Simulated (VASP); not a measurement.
# Ga2O3 (R-3c) in VASP: single point with PBEsol

Aim: the single point of Ga2O3 with PBEsol.

Program: VASP 6.6.1. These are calculated values, not measurements. Logs are shortened: lines on timing, memory, paths and dates and some standing lists are left out, and cuts for length are marked.

## (1) The cell of the first run

It takes space group R-3c (No. 167, trigonal). Conventional cell: a = 5.000 Å, b = 5.000 Å, c = 13.448 Å, α = 90.00°, β = 90.00°, γ = 120.00°. Ga (site symmetry 3) has 6 O at 1.93 to 2.08 Å within 2.6 Å. O (site symmetry 2) has 4 Ga at 1.93 to 2.08 Å and 8 O at 2.62 to 2.84 Å within 2.9 Å.

## (2) Single point, PBEsol

The input, INCAR:

```
SYSTEM = Ga2O3
PREC = Accurate
ENCUT = 700
EDIFF = 1E-6
ISMEAR = -1
SIGMA = 0.05
LREAL = Auto
LASPH = .True.
NELM = 120
ALGO = Normal
ISIF = 2
LWAVE = .False.
LCHARG = .False.
GGA = PS
ISYM = -1
NBANDS = 594
GGA_COMPAT = .False.
KPAR = 1
```

The input, KPOINTS:

```
explicit points
1
Reciprocal
  0.25000000   0.25000000   0.25000000 1
```

The input, POSCAR:

```
Ga2O3
1.0
   10.0004620000      0.0000000000      0.0000000000
   -5.0002310000      8.6606540000      0.0000000000
    0.0000000000      0.0000000000     13.4480500000
Ga O
48 72
Direct
    0.3333330000      0.1666670000      0.1890460000
    0.3333330000      0.6666670000      0.1890460000
    0.8333330000      0.1666670000      0.1890460000
    0.8333330000      0.6666670000      0.1890460000
    0.1666670000      0.3333330000      0.0223800000
    0.1666670000      0.8333330000      0.0223800000
[... 112 lines left out ...]
    0.6666670000      0.4847290000      0.9166670000
    0.6666670000      0.9847290000      0.9166670000
```

Potentials or basis: VASP PAW PBE potentials, release 64 (Ga_d, O).

Command:

```bash
cat potpaw_PBE.64/Ga_d/POTCAR potpaw_PBE.64/O/POTCAR > POTCAR
mpirun -np 4 vasp_std > vasp.out
```

OUTCAR:

```text
SYSTEM = Ga2O3
   PREC = Accurate
   ENCUT = 700
   EDIFF = 1E-6
   ISMEAR = -1
   LREAL = Auto
   LASPH = .True.
   NELM = 120
   ISIF = 2
   GGA = PS
   ISYM = -1

 ion  position               nearest neighbor table
   1  0.333  0.167  0.189-  61 1.93  49 1.93  59 1.93  53 2.08  89 2.08  65 2.08  41 2.84
   2  0.333  0.667  0.189-  62 1.93  50 1.93  60 1.93  54 2.08  90 2.08  66 2.08  42 2.84
   3  0.833  0.167  0.189-  63 1.93  51 1.93  57 1.93  55 2.08  91 2.08  67 2.08  43 2.84
   4  0.833  0.667  0.189-  64 1.93  52 1.93  58 1.93  56 2.08  92 2.08  68 2.08  44 2.84
   5  0.167  0.333  0.022-  65 1.93  54 1.93  91 1.93 117 2.08  81 2.08 105 2.08  45 2.84
   6  0.167  0.833  0.022-  66 1.93  53 1.93  92 1.93 118 2.08  82 2.08 106 2.08  46 2.84
[... 40 lines left out ...]
  47  0.667  0.333  0.811- 115 1.93 112 1.93  87 1.93 119 2.08  83 2.08 107 2.08   7 2.84
  48  0.667  0.833  0.811- 116 1.93 111 1.93  88 1.93 120 2.08  84 2.08 108 2.08   8 2.84
  49  0.151  0.000  0.250-   1 1.93  10 1.93  17 2.08  21 2.08
  50  0.151  0.500  0.250-   2 1.93   9 1.93  18 2.08  22 2.08
  51  0.651  0.000  0.250-   3 1.93  12 1.93  19 2.08  23 2.08
  52  0.651  0.500  0.250-   4 1.93  11 1.93  20 2.08  24 2.08
  53  0.333  0.015  0.083-   6 1.93  23 1.93  41 2.08   1 2.08
  54  0.333  0.515  0.083-   5 1.93  24 1.93  42 2.08   2 2.08
[... 64 lines left out ...]
 119  0.667  0.485  0.917-  44 1.93  32 1.93  47 2.08   7 2.08
 120  0.667  0.985  0.917-  43 1.93  31 1.93  48 2.08   8 2.08

IMPORTANT INFORMATION: All symmetrisations will be switched off!
NOSYMM: (Re-)initialisation of all symmetry stuff for point group C_1.

----------------------------------------------------------------------------------------

                                     Primitive cell

  volume of cell :    1164.7429

  direct lattice vectors                    reciprocal lattice vectors
    10.000462000  0.000000000  0.000000000     0.099995380  0.057732361  0.000000000
    -5.000231000  8.660654000  0.000000000     0.000000000  0.115464721  0.000000000
     0.000000000  0.000000000 13.448050000     0.000000000  0.000000000  0.074360223

  length of vectors
    10.000462000 10.000461877 13.448050000     0.115464720  0.115464721  0.074360223

  position of ions in fractional coordinates (direct lattice)
     0.333333000  0.166667000  0.189046000
     0.333333000  0.666667000  0.189046000
     0.833333000  0.166667000  0.189046000
     0.833333000  0.666667000  0.189046000
     0.166667000  0.333333000  0.022380000
     0.166667000  0.833333000  0.022380000
[... 112 lines left out ...]
     0.666667000  0.484729000  0.916667000
     0.666667000  0.984729000  0.916667000

  ion indices of the primitive-cell ions
   primitive index   ion index
                 1           1
                 2           2
                 3           3
                 4           4
                 5           5
                 6           6
[... 112 lines left out ...]
               119         119
               120         120

----------------------------------------------------------------------------------------

 KPOINTS: explicit points

Read explicit list of k-points.

 Found      1 k-points:

 Following reciprocal coordinates:
            Coordinates               Weight
  0.250000  0.250000  0.250000      1.000000
   k-points           NKPTS =      1   k-points in BZ     NKDIM =      1   number of bands    NBANDS=    596
   number of dos      NEDOS =    301   number of ions     NIONS =    120
   total plane-waves  NPLWV = 972000
   dimension x,y,z NGX =    90 NGY =   90 NGZ =  120
   dimension x,y,z NGXF=   180 NGYF=  180 NGZF=  240
   ions per type =              48  72
   NGX,Y,Z   is equivalent  to a cutoff of  14.96, 14.96, 14.83 a.u.
   NGXF,Y,Z  is equivalent  to a cutoff of  29.92, 29.92, 29.67 a.u.
 SYSTEM =  Ga2O3
   PREC   = accura    normal or accurate (medium, high low for compatibility)
   ISTART =      0    job   : 0-new  1-cont  2-samecut
   ICHARG =      2    charge: 1-file 2-atom 10-const
   ISPIN  =      1    spin polarized calculation?
   LNONCOLLINEAR =      F non collinear calculations
   LSORBIT =      F    spin-orbit coupling
   LASPH  =      T    aspherical Exc in radial PAW
   ENCUT  =  700.0 eV  51.45 Ry    7.17 a.u.  21.57 21.57 29.01*2*pi/ulx,y,z
   NELM   =    120;   NELMIN=  2; NELMDL= -5     # of ELM steps
   EDIFF  = 0.1E-05   stopping-criterion for ELM
   LREAL  =      T    real-space projection
   EDIFFG = 0.1E-04   stopping-criterion for IOM
   NSW    =      0    number of steps for IOM
   IBRION =     -1    ionic relax: 0-MD 1-quasi-New 2-CG
   NFREE  =      0    steps in history (QN), initial steepest desc. (CG)
   ISIF   =      2    stress and relaxation
   ISYM   =     -1    0-nonsym 1-usesym 2-fastsym
   POTIM  = 0.5000    time-step for ionic-motion
   TEBEG  =    0.0;   TEEND  =   0.0 temperature during run
   PSTRESS=    0.0 pullay stress
   NELECT =    1056.0000    total number of electrons
   NUPDOWN=      -1.0000    fix difference up-down
   EMIN   =  10.00;   EMAX   =-10.00  energy-range for DOS
   EFERMI =   0.00;   METHOD = LEGACY
   ISMEAR =    -1;   SIGMA  =   0.05  broadening in eV -4-tet -1-fermi 0-gaus
   EFERMI_NEDOS =   21; number of points for ismear=-14 and -15
   IALGO  =     38    algorithm
   IMIX   =      4    mixing-type and parameters
     AMIX     =   0.40;   BMIX     =  1.00
     AMIX_MAG =   1.60;   BMIX_MAG =  1.00
  volume/ion in A,a.u.               =       9.71        65.50
  Fermi-wavevector in a.u.,A,eV,Ry     =   1.584478  2.994229 34.158370  2.510569
  Thomas-Fermi vector in A             =   2.684089
   LORBIT       =      0    0 simple, 1 ext, 2 COOP (PROOUT), +10 PAW based schemes
   GGA     = PS    functional components
   LHFCALC =     F    Hartree Fock is set to
   AEXX    =    0.0000 exact exchange contribution
   IVDW    =     0    specifies the selected vdW correction
   LEPSILON=     F    determine dielectric tensor
   LRPA    =     F    only Hartree local field effects (RPA)
 non-spin polarized calculation
  energy-cutoff  :      700.00
  volume of cell :     1164.74
 maximum number of plane-waves:     48970
 NGX is ok and might be reduce to    90

 number of electron    1055.9999883 magnetization

 Free energy of the ion-electron system (eV)
  ---------------------------------------------------
  ext. energy  EPLUGINS =         0.00000000
  ---------------------------------------------------
  free energy    TOTEN  =      -766.38142705 eV

  energy without entropy =     -766.38142705  energy(sigma->0) =     -766.38142705

 E-fermi :   5.5866     XC(G=0): -12.4348

 val. band max:        4.3119096022   @ k =   0.2500   0.2500   0.2500
 cond. band min:       8.3634781863   @ k =   0.2500   0.2500   0.2500
 fundamental gap:      4.0515685841
 Fermi energy:         5.5865952449

 k-point     1 :       0.2500    0.2500    0.2500
  band No.  band energies     occupation
      1     -14.3770      2.00000
      2     -14.1771      2.00000
      3     -14.1428      2.00000
      4     -14.1383      2.00000
      5     -13.9736      2.00000
      6     -13.9581      2.00000
[... 532 lines left out ...]
    539      10.6291      0.00000
    540      10.6468      0.00000
 [bands above 540 left out]

------------------------ aborting loop because EDIFF is reached ----------------------------------------

  FORCE on cell =-STRESS in cart. coord.  units (eV):
  Direction    XX          YY          ZZ          XY          YZ          ZX
  --------------------------------------------------------------------------------------
  -------------------------------------------------------------------------------------
  Total        3.2439564      2.6324004      3.8823951     -0.5266251     -0.0901303     -0.0153104
  in kB        4.4622667      3.6210328      5.3404794     -0.7244061     -0.1239800     -0.0210605
  external PRESSURE =       4.4745930 kB  Pullay stress =       0.0000000 kB

 VOLUME and BASIS-vectors are now :
 -----------------------------------------------------------------------------
  energy-cutoff  :      700.00
  volume of cell :     1164.74
      direct lattice vectors                 reciprocal lattice vectors
    10.000462000  0.000000000  0.000000000     0.099995380  0.057732361  0.000000000
    -5.000231000  8.660654000  0.000000000     0.000000000  0.115464721  0.000000000
     0.000000000  0.000000000 13.448050000     0.000000000  0.000000000  0.074360223

 POSITION                                       TOTAL-FORCE (eV/Angst)
 -----------------------------------------------------------------------------------
      2.50011      1.44345      2.54230         0.001869     -0.001583      0.023834
     -0.00001      5.77377      2.54230         0.001867     -0.001574      0.023847
      7.50034      1.44345      2.54230         0.001871     -0.001575      0.023845
      5.00023      5.77377      2.54230         0.001853     -0.001565      0.023832
      0.00001      2.88688      0.30097         0.002251     -0.001165      0.022182
     -2.50011      7.21721      0.30097         0.002257     -0.001177      0.022154
[... 112 lines left out ...]
      4.24322      4.19807     12.32738        -0.001400      0.003664      0.001352
      1.74311      8.52840     12.32738        -0.001430      0.003598      0.001314
 -----------------------------------------------------------------------------------
    total drift:                                0.000031      0.000040     -0.000085

  FREE ENERGIE OF THE ION-ELECTRON SYSTEM (eV)
  ---------------------------------------------------
  free  energy   TOTEN  =      -766.3814270462 eV

  energy  without entropy=     -766.3814270461  energy(sigma->0) =     -766.38142705
```

Run time: 19 min. Hardware: 4 MPI ranks of AMD EPYC 7R13 (Zen 3), shared host; peak memory 0.75 GiB.

Results:

| Property | Result |
| --- | --- |
| Free energy | -766.3814 eV |
| Pressure | 0.4 GPa |
| Largest force | 0.024 eV/Å |
| Band gap on the k mesh | 4.05 eV |

Forces on the atoms (eV/Å):
```
Ga   0.002 -0.002  0.024
Ga   0.002 -0.002  0.024
Ga   0.002 -0.002  0.024
Ga   0.002 -0.002  0.024
Ga   0.002 -0.001  0.022
Ga   0.002 -0.001  0.022
Ga   0.002 -0.001  0.022
Ga   0.002 -0.001  0.022
Ga  -0.003  0.001 -0.022
Ga  -0.003  0.001 -0.022
Ga  -0.003  0.001 -0.022
Ga  -0.003  0.001 -0.022
Ga   0.002 -0.001  0.024
Ga   0.002 -0.001  0.024
Ga   0.002 -0.001  0.024
Ga   0.002 -0.001  0.024
Ga   0.002 -0.001  0.022
Ga   0.002 -0.001  0.022
Ga   0.002 -0.001  0.022
Ga   0.002 -0.001  0.022
Ga  -0.002  0.002 -0.024
Ga  -0.002  0.002 -0.024
Ga  -0.002  0.002 -0.024
Ga  -0.002  0.002 -0.024
Ga  -0.002  0.001 -0.022
Ga  -0.002  0.001 -0.022
Ga  -0.002  0.001 -0.022
Ga  -0.002  0.001 -0.022
Ga   0.002 -0.002  0.024
Ga   0.002 -0.002  0.024
Ga   0.002 -0.002  0.024
Ga   0.002 -0.002  0.024
Ga   0.003 -0.001  0.022
Ga   0.003 -0.001  0.022
Ga   0.003 -0.001  0.022
Ga   0.003 -0.001  0.022
Ga  -0.002  0.001 -0.024
Ga  -0.002  0.001 -0.024
Ga  -0.002  0.001 -0.024
Ga  -0.002  0.001 -0.024
Ga  -0.002  0.001 -0.023
Ga  -0.002  0.001 -0.022
Ga  -0.002  0.001 -0.022
Ga  -0.002  0.001 -0.023
Ga  -0.002  0.002 -0.024
Ga  -0.002  0.002 -0.024
Ga  -0.002  0.002 -0.024
Ga  -0.002  0.002 -0.024
O    0.004  0.000  0.000
O    0.004  0.000  0.000
O    0.004  0.000  0.001
O    0.004  0.000  0.001
O    0.001 -0.004 -0.001
O    0.001 -0.004 -0.001
O    0.001 -0.004 -0.001
O    0.001 -0.004 -0.001
O   -0.001  0.004  0.001
O   -0.001  0.004  0.001
O   -0.001  0.004  0.001
O   -0.001  0.004  0.001
O   -0.003 -0.004  0.001
O   -0.003 -0.004  0.001
O   -0.003 -0.004  0.001
O   -0.003 -0.004  0.001
O   -0.004  0.000  0.000
O   -0.004  0.000  0.000
O   -0.004  0.000  0.000
O   -0.004  0.000  0.000
O   -0.003 -0.004  0.001
O   -0.003 -0.004  0.001
O   -0.003 -0.004  0.001
O   -0.003 -0.004  0.001
O    0.001 -0.004 -0.002
O    0.001 -0.004 -0.002
O    0.001 -0.004 -0.002
O    0.001 -0.004 -0.002
O   -0.004  0.000 -0.001
O   -0.004  0.000  0.000
O   -0.004  0.000 -0.001
O   -0.004  0.000 -0.001
O   -0.003 -0.004  0.001
O   -0.003 -0.004  0.001
O   -0.003 -0.004  0.001
O   -0.003 -0.004  0.001
O    0.001 -0.004 -0.001
O    0.001 -0.004 -0.001
O    0.001 -0.004 -0.001
O    0.001 -0.004 -0.001
O    0.003  0.004 -0.001
O    0.003  0.004  0.000
O    0.003  0.004 -0.001
O    0.003  0.004 -0.001
O    0.004  0.000  0.001
O    0.004  0.000  0.001
O    0.004  0.000  0.001
O    0.004  0.000  0.000
O   -0.001  0.004  0.001
O   -0.001  0.004  0.001
O   -0.001  0.004  0.001
O   -0.001  0.004  0.002
O    0.003  0.004 -0.001
O    0.003  0.004 -0.001
O    0.003  0.004 -0.001
O    0.003  0.004 -0.001
O    0.004  0.000  0.000
O    0.004  0.000  0.000
O    0.004  0.000  0.000
O    0.004  0.000  0.000
O   -0.004  0.000  0.000
O   -0.004  0.000  0.000
O   -0.004  0.000  0.000
O   -0.004  0.000 -0.001
O    0.003  0.004 -0.001
O    0.003  0.004 -0.001
O    0.003  0.004 -0.001
O    0.003  0.004 -0.001
O   -0.001  0.004  0.001
O   -0.001  0.004  0.001
O   -0.001  0.004  0.001
O   -0.001  0.004  0.001
```

Levels at points of the mesh, in eV from the valence-band top:
| k point | band 526 | band 527 | band 528 | band 529 | band 530 | band 531 |
| --- | --- | --- | --- | --- | --- | --- |
| (0.25, 0.25, 0.25) | -0.08 | -0.01 | 0.00 | 4.05 | 4.84 | 4.98 |

Caveat: the PAW data sets were made with another functional, which shifts forces and pressure a little; a shifted mesh leaves out Γ, where band edges can lie. A k mesh can miss the band edges.
